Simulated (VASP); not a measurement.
# Ge in VASP: a series of runs

Runs on Ge. Level: PBE+D3(BJ). Tasks: single point.

Program: VASP 6.6.1. These are calculated values, not measurements. Logs are shortened: lines on timing, memory, paths and dates and some standing lists are left out, and cuts for length are marked.

## 1. The cell of the first run

The cell holds a slab with vacuum, 2 atoms: a = 4.073 Å, b = 4.073 Å, c = 17.480 Å, α = 90.00°, β = 90.00°, γ = 120.00°.

## 2. Single point, PBE+D3(BJ)

INCAR

```
ALGO = Normal
DIPOL = 0.5 0.5 0.500
EDIFF = 1E-6
ENCUT = 410
GGA = PE
GGA_COMPAT = False
IDIPOL = 3
ISIF = 2
ISMEAR = 0
IVDW = 12
LASPH = True
LCHARG = False
LDIPOL = True
LREAL = False
LWAVE = False
NBANDS = 21
NELM = 120
NELMDL = -8
PREC = Accurate
SIGMA = 0.05
```

KPOINTS

```
k-points
0
Gamma
  9 9 1
```

POSCAR

```
Ge
1.0
    4.0729350600      0.0000000000      0.0000000000
   -2.0364675300      3.5272652300      0.0000000000
    0.0000000000      0.0000000000     17.4799998896
Ge
2
Direct
    0.3333333300      0.6666666700      0.5137299740
    0.6666666700      0.3333333300      0.4862700260
```

Potentials or basis: VASP PAW PBE potentials, release 64 (Ge_d).

On the command line:

```console
> cat potpaw_PBE.64/Ge_d/POTCAR > POTCAR
> mpirun -np 1 vasp_std > vasp.out
```

OUTCAR:

```text
EDIFF = 1E-6
   ENCUT = 410
   GGA = PE
   ISIF = 2
   ISMEAR = 0
   IVDW = 12
   LASPH = True
   LREAL = False
   NELM = 120
   NELMDL = -8
   PREC = Accurate
 IVDW          = 12

 ion  position               nearest neighbor table
   1  0.333  0.667  0.514-   2 2.40   2 2.40   2 2.40
   2  0.667  0.333  0.486-   1 2.40   1 2.40   1 2.40

  LATTYP: Found a hexagonal cell.
 ALAT       =     4.0729350600
 C/A-ratio  =     4.2917452972

  Lattice vectors:

 A1 = (   4.0729350600,   0.0000000000,   0.0000000000)
 A2 = (  -2.0364675300,   3.5272652300,   0.0000000000)
 A3 = (   0.0000000000,   0.0000000000,  17.4799998896)

Analysis of symmetry for initial positions (statically):
=====================================================================
 Subroutine PRICEL returns:
 Original cell was already a primitive cell.

 Routine SETGRP: Setting up the symmetry group for a
 hexagonal supercell.

 Subroutine GETGRP returns: Found 12 space group operations
 (whereof 12 operations were pure point group operations)
 out of a pool of 24 trial point group operations.

The static configuration has the point symmetry D_3d.

Analysis of symmetry for dynamics (positions and initial velocities):
=====================================================================
 Subroutine PRICEL returns:
 Original cell was already a primitive cell.

 Routine SETGRP: Setting up the symmetry group for a
 hexagonal supercell.

 Subroutine GETGRP returns: Found 12 space group operations
 (whereof 12 operations were pure point group operations)
 out of a pool of 24 trial point group operations.

The dynamic configuration has the point symmetry D_3d.

 Subroutine INISYM returns: Found 12 space group operations
 (whereof 12 operations are pure point group operations),
 and found     1 'primitive' translations

----------------------------------------------------------------------------------------

                                     Primitive cell

  volume of cell :     251.1233

  direct lattice vectors                    reciprocal lattice vectors
     4.072935060  0.000000000  0.000000000     0.245523188  0.141752879  0.000000000
    -2.036467530  3.527265230  0.000000000     0.000000000  0.283505757  0.000000000
     0.000000000  0.000000000 17.479999890     0.000000000  0.000000000  0.057208238

  length of vectors
     4.072935060  4.072935060 17.479999890     0.283505757  0.283505757  0.057208238

  position of ions in fractional coordinates (direct lattice)
     0.333333330  0.666666670  0.513729974
     0.666666670  0.333333330  0.486270026

  ion indices of the primitive-cell ions
   primitive index   ion index
                 1           1
                 2           2

----------------------------------------------------------------------------------------

 KPOINTS: k-points

Automatic generation of k-mesh.
 Grid dimensions read from file:
 generate k-points for:    9    9    1

 Generating k-lattice:

  Cartesian coordinates                     Fractional coordinates (reciprocal lattice)
     0.027280354  0.015750320  0.000000000     0.111111111  0.000000000  0.000000000
     0.000000000  0.031500640  0.000000000     0.000000000  0.111111111  0.000000000
     0.000000000  0.000000000  0.057208238     0.000000000  0.000000000  1.000000000

  Length of vectors
     0.031500640  0.031500640  0.057208238

  Shift w.r.t. Gamma in fractional coordinates (k-lattice)
     0.000000000  0.000000000  0.000000000

 Subroutine IBZKPT returns following result:
 ===========================================

 Found     12 irreducible k-points:

 Following reciprocal coordinates:
            Coordinates               Weight
  0.000000  0.000000  0.000000      1.000000
  0.111111 -0.000000  0.000000      6.000000
  0.222222 -0.000000  0.000000      6.000000
  0.333333 -0.000000  0.000000      6.000000
  0.444444 -0.000000  0.000000      6.000000
  0.111111  0.111111  0.000000      6.000000
  0.222222  0.111111  0.000000     12.000000
  0.333333  0.111111  0.000000     12.000000
  0.444444  0.111111  0.000000      6.000000
  0.222222  0.222222  0.000000      6.000000
  0.333333  0.222222  0.000000     12.000000
  0.333333  0.333333  0.000000      2.000000
   k-points           NKPTS =     12   k-points in BZ     NKDIM =     12   number of bands    NBANDS=     21
   number of dos      NEDOS =    301   number of ions     NIONS =      2
   total plane-waves  NPLWV =  94080
   dimension x,y,z NGX =    28 NGY =   28 NGZ =  120
   dimension x,y,z NGXF=    56 NGYF=   56 NGZF=  240
   ions per type =               2
   NGX,Y,Z   is equivalent  to a cutoff of  11.43, 11.43, 11.41 a.u.
   NGXF,Y,Z  is equivalent  to a cutoff of  22.86, 22.86, 22.83 a.u.
 SYSTEM =  unknown system
   PREC   = accura    normal or accurate (medium, high low for compatibility)
   ISTART =      0    job   : 0-new  1-cont  2-samecut
   ICHARG =      2    charge: 1-file 2-atom 10-const
   ISPIN  =      1    spin polarized calculation?
   LNONCOLLINEAR =      F non collinear calculations
   LSORBIT =      F    spin-orbit coupling
   LASPH  =      T    aspherical Exc in radial PAW
   ENCUT  =  410.0 eV  30.13 Ry    5.49 a.u.   6.72  6.72 28.86*2*pi/ulx,y,z
   NELM   =    120;   NELMIN=  2; NELMDL= -8     # of ELM steps
   EDIFF  = 0.1E-05   stopping-criterion for ELM
   LREAL  =      F    real-space projection
   EDIFFG = 0.1E-04   stopping-criterion for IOM
   NSW    =      0    number of steps for IOM
   IBRION =     -1    ionic relax: 0-MD 1-quasi-New 2-CG
   NFREE  =      0    steps in history (QN), initial steepest desc. (CG)
   ISIF   =      2    stress and relaxation
   ISYM   =      2    0-nonsym 1-usesym 2-fastsym
   POTIM  = 0.5000    time-step for ionic-motion
   TEBEG  =    0.0;   TEEND  =   0.0 temperature during run
   PSTRESS=    0.0 pullay stress
   NELECT =      28.0000    total number of electrons
   NUPDOWN=      -1.0000    fix difference up-down
   EMIN   =  10.00;   EMAX   =-10.00  energy-range for DOS
   EFERMI =   0.00;   METHOD = LEGACY
   ISMEAR =     0;   SIGMA  =   0.05  broadening in eV -4-tet -1-fermi 0-gaus
   EFERMI_NEDOS =   21; number of points for ismear=-14 and -15
   IALGO  =     38    algorithm
   IMIX   =      4    mixing-type and parameters
     AMIX     =   0.40;   BMIX     =  1.00
     AMIX_MAG =   1.60;   BMIX_MAG =  1.00
  volume/ion in A,a.u.               =     125.56       847.33
  Fermi-wavevector in a.u.,A,eV,Ry     =   0.787950  1.489009  8.447378  0.620865
  Thomas-Fermi vector in A             =   1.892793
   LORBIT       =      0    0 simple, 1 ext, 2 COOP (PROOUT), +10 PAW based schemes
   GGA     = PE    functional components
   LHFCALC =     F    Hartree Fock is set to
   AEXX    =    0.0000 exact exchange contribution
   IVDW    =    12    specifies the selected vdW correction
   LEPSILON=     F    determine dielectric tensor
   LRPA    =     F    only Hartree local field effects (RPA)
 non-spin polarized calculation
 Gauss-broadening in eV      SIGMA  =   0.05
  energy-cutoff  :      410.00
  volume of cell :      251.12
 maximum number of plane-waves:      4761
 NGX is ok and might be reduce to    28

 number of electron      28.0000027 magnetization

 dipolmoment           0.000000      0.000000     -0.000000 electrons x Angstroem

 Free energy of the ion-electron system (eV)
  ---------------------------------------------------
  ext. energy  EPLUGINS =         0.00000000
  ---------------------------------------------------
  free energy    TOTEN  =        -8.02153141 eV

  energy without entropy =       -8.02042178  energy(sigma->0) =       -8.02097659

 E-fermi :  -2.7423     XC(G=0):  -2.5701

 val. band max:       -3.1026843984   @ k =   0.0000   0.0000   0.0000
 cond. band min:      -2.7184519431   @ k =   0.3333   0.3333   0.0000
 fundamental gap:      0.3842324553
 Fermi energy:        -2.7422985850

 k-point     1 :       0.0000    0.0000    0.0000
  band No.  band energies     occupation
      1     -27.5552      2.00000
      2     -27.5552      2.00000
      3     -27.5452      2.00000
      4     -27.5202      2.00000
      5     -27.5202      2.00000
      6     -27.3950      2.00000
[... 13 lines left out ...]
     20       1.7725      0.00000
     21       2.7661      0.00000

 k-point     2 :       0.1111   -0.0000    0.0000
  band No.  band energies     occupation
      1     -27.5672      2.00000
      2     -27.5672      2.00000
      3     -27.5498      2.00000
      4     -27.5114      2.00000
      5     -27.5074      2.00000
      6     -27.3912      2.00000
[... 13 lines left out ...]
     20       1.8603      0.00000
     21       2.6245      0.00000

 k-point     3 :       0.2222   -0.0000    0.0000
  band No.  band energies     occupation
      1     -27.5861      2.00000
      2     -27.5857      2.00000
      3     -27.5593      2.00000
      4     -27.5019      2.00000
      5     -27.4875      2.00000
      6     -27.3957      2.00000
[... 13 lines left out ...]
     20       2.5150      0.00000
     21       2.6547      0.00000

 k-point     4 :       0.3333   -0.0000    0.0000
  band No.  band energies     occupation
      1     -27.6012      2.00000
      2     -27.6004      2.00000
      3     -27.5682      2.00000
      4     -27.4995      2.00000
      5     -27.4716      2.00000
      6     -27.4110      2.00000
[... 13 lines left out ...]
     20       3.8849      0.00000
     21       3.9406      0.00000

 k-point     5 :       0.4444   -0.0000    0.0000
  band No.  band energies     occupation
      1     -27.6092      2.00000
      2     -27.6084      2.00000
      3     -27.5733      2.00000
      4     -27.5003      2.00000
      5     -27.4632      2.00000
      6     -27.4202      2.00000
[... 13 lines left out ...]
     20       4.2839      0.00000
     21       4.4640      0.00000

 k-point     6 :       0.1111    0.1111    0.0000
  band No.  band energies     occupation
      1     -27.5846      2.00000
      2     -27.5779      2.00000
      3     -27.5566      2.00000
      4     -27.5049      2.00000
      5     -27.4903      2.00000
      6     -27.3920      2.00000
[... 13 lines left out ...]
     20       2.4734      0.00000
     21       2.5462      0.00000

 k-point     7 :       0.2222    0.1111    0.0000
  band No.  band energies     occupation
      1     -27.6067      2.00000
      2     -27.5872      2.00000
      3     -27.5650      2.00000
      4     -27.5006      2.00000
      5     -27.4709      2.00000
      6     -27.4056      2.00000
[... 13 lines left out ...]
     20       2.9945      0.00000
     21       3.6398      0.00000

 k-point     8 :       0.3333    0.1111    0.0000
  band No.  band energies     occupation
      1     -27.6235      2.00000
      2     -27.5916      2.00000
      3     -27.5715      2.00000
      4     -27.4999      2.00000
      5     -27.4584      2.00000
      6     -27.4185      2.00000
[... 13 lines left out ...]
     20       3.7674      0.00000
     21       3.9888      0.00000

 k-point     9 :       0.4444    0.1111    0.0000
  band No.  band energies     occupation
      1     -27.6296      2.00000
      2     -27.5925      2.00000
      3     -27.5740      2.00000
      4     -27.5003      2.00000
      5     -27.4548      2.00000
      6     -27.4226      2.00000
[... 13 lines left out ...]
     20       4.5779      0.00000
     21       4.8005      0.00000

 k-point    10 :       0.2222    0.2222    0.0000
  band No.  band energies     occupation
      1     -27.6292      2.00000
      2     -27.5857      2.00000
      3     -27.5702      2.00000
      4     -27.4999      2.00000
      5     -27.4504      2.00000
      6     -27.4184      2.00000
[... 13 lines left out ...]
     20       3.5255      0.00000
     21       3.7066      0.00000

 k-point    11 :       0.3333    0.2222    0.0000
  band No.  band energies     occupation
      1     -27.6430      2.00000
      2     -27.5826      2.00000
      3     -27.5737      2.00000
      4     -27.4996      2.00000
      5     -27.4393      2.00000
      6     -27.4257      2.00000
[... 13 lines left out ...]
     20       4.3802      0.00000
     21       4.5002      0.00000

 k-point    12 :       0.3333    0.3333    0.0000
  band No.  band energies     occupation
      1     -27.6505      2.00000
      2     -27.5767      2.00000
      3     -27.5767      2.00000
      4     -27.4993      2.00000
      5     -27.4292      2.00000
      6     -27.4292      2.00000
[... 13 lines left out ...]
     20       4.0969      0.00000
     21       4.0969      0.00000

------------------------ aborting loop because EDIFF is reached ----------------------------------------

 vacuum level on the upper side and lower side of the slab       (xc-potential included)        -0.149        -0.149

 Edisp (eV)   -0.30155

 E8    (eV) :    -0.1440

  FORCE on cell =-STRESS in cart. coord.  units (eV):
  Direction    XX          YY          ZZ          XY          YZ          ZX
  --------------------------------------------------------------------------------------
  -------------------------------------------------------------------------------------
  Total      -0.25770    -0.25770     0.09572    -0.00000     0.00000     0.00000
  in kB      -1.64415    -1.64415     0.61073    -0.00000     0.00000     0.00000
  external pressure =       -0.89 kB  Pullay stress =        0.00 kB

 VOLUME and BASIS-vectors are now :
 -----------------------------------------------------------------------------
  energy-cutoff  :      410.00
  volume of cell :      251.12
      direct lattice vectors                 reciprocal lattice vectors
     4.072935060  0.000000000  0.000000000     0.245523188  0.141752879  0.000000000
    -2.036467530  3.527265230  0.000000000     0.000000000  0.283505757  0.000000000
     0.000000000  0.000000000 17.479999890     0.000000000  0.000000000  0.057208238

 POSITION                                       TOTAL-FORCE (eV/Angst)
 -----------------------------------------------------------------------------------
     -0.00000      2.35151      8.98000        -0.000000      0.000000      0.440444
      2.03647      1.17576      8.50000         0.000000     -0.000000     -0.440444
 -----------------------------------------------------------------------------------
    total drift:                                0.000000      0.000000      0.000000

  FREE ENERGIE OF THE ION-ELECTRON SYSTEM (eV)
  ---------------------------------------------------
  free  energy   TOTEN  =        -8.3230831189 eV

  energy  without entropy=       -8.3219734795  energy(sigma->0) =       -8.32252830

 vacuum level on the upper side and lower side of the slab         1.595         1.595
```

Wall time 1.8 min (1 thread of Intel Xeon (Emerald Rapids), shared host); peak memory 0.29 GiB.

Results:

```yaml
Free_energy: -8.3231 eV
Largest_force: 0.440 eV/Å
Band_gap_on_the_k_mesh: zero (bands 14 and 15 overlap by 0.38 eV)
Dispersion_energy_per_atom: -0.151 eV
```

Forces in eV/Å, atoms in the order of the input:
```
Ge   0.000  0.000  0.440
Ge   0.000  0.000 -0.440
```

[end of part 1 of 2]

The gap in the log of VASP goes by the Fermi energy; the results here count the filled bands.